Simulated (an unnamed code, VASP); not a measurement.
# One calculation of Ti12N12O, two programs

```
Ti N O
1.0
     5.94736    0.00000    0.00000
     0.00000    5.94736    0.00000
     0.00000    0.00000   21.55336
Ti N O
12 12 1
Direct
  0.25000 0.25000 0.18559
  0.25000 0.75000 0.18559
  0.75000 0.25000 0.18559
  0.75000 0.75000 0.18559
  0.00000 0.00000 0.28148
  0.00000 0.50000 0.28148
  0.50000 0.00000 0.28148
  0.50000 0.50000 0.28148
  0.25000 0.25000 0.37331
  0.25000 0.75000 0.37331
  0.75000 0.25000 0.37331
  0.75000 0.75000 0.37331
  0.00000 0.00000 0.18559
  0.00000 0.50000 0.18559
  0.50000 0.00000 0.18559
  0.50000 0.50000 0.18559
  0.25000 0.25000 0.27997
  0.25000 0.75000 0.27997
  0.75000 0.25000 0.27997
  0.75000 0.75000 0.27997
  0.00000 0.00000 0.38293
  0.00000 0.50000 0.38293
  0.50000 0.00000 0.38293
  0.50000 0.50000 0.38293
  0.16667 0.25000 0.53604
```

Alike in both runs: task single point; functional PBE; dispersion D3(BJ); k mesh 5 × 5 × 1; occupations gaussian, width 0.1 eV; no spin polarisation.

|  | VASP | unnamed code |
| --- | --- | --- |
| version | VASP 6.6.1 | unnamed code |
| potentials or method | VASP PAW PBE potentials, release 64 (Ti_sv, N, O) | scalar-relativistic, plane waves, PAW |
| plane-wave cutoff (eV) | 520 | 420 |
| valence electrons in the cell | 210 | 210 |

|  | VASP | unnamed code | unnamed code less VASP |
| --- | --- | --- | --- |
| gap on the k mesh at the Fermi level (eV) | none | none | - |
| rms of the force components (eV/Å) | 0.660 | 0.660 | -0.0004 |
| work function, face that differs most (eV) | 2.40 | 2.40 | -0.002 |

A gap of «none» marks a metal or a gap that the smearing closes. The unnamed code's warnings: vacuum below fermi, vacuum density over bound, xc potential rough in thin density.

Cost of the runs:

- unnamed code: 162 s of wall time on 4 threads of an Arm Neoverse N1, started by `dft run input.yaml --threads 4 --pin off --max-ram 12288MiB --backend cpu --events-out ev --progress --plain --runs-dir out`.

Each run was timed once on a shared host, so it is rough. A time includes anything else that the run computed. The unnamed code was a development build. These times show the scale of the cost.
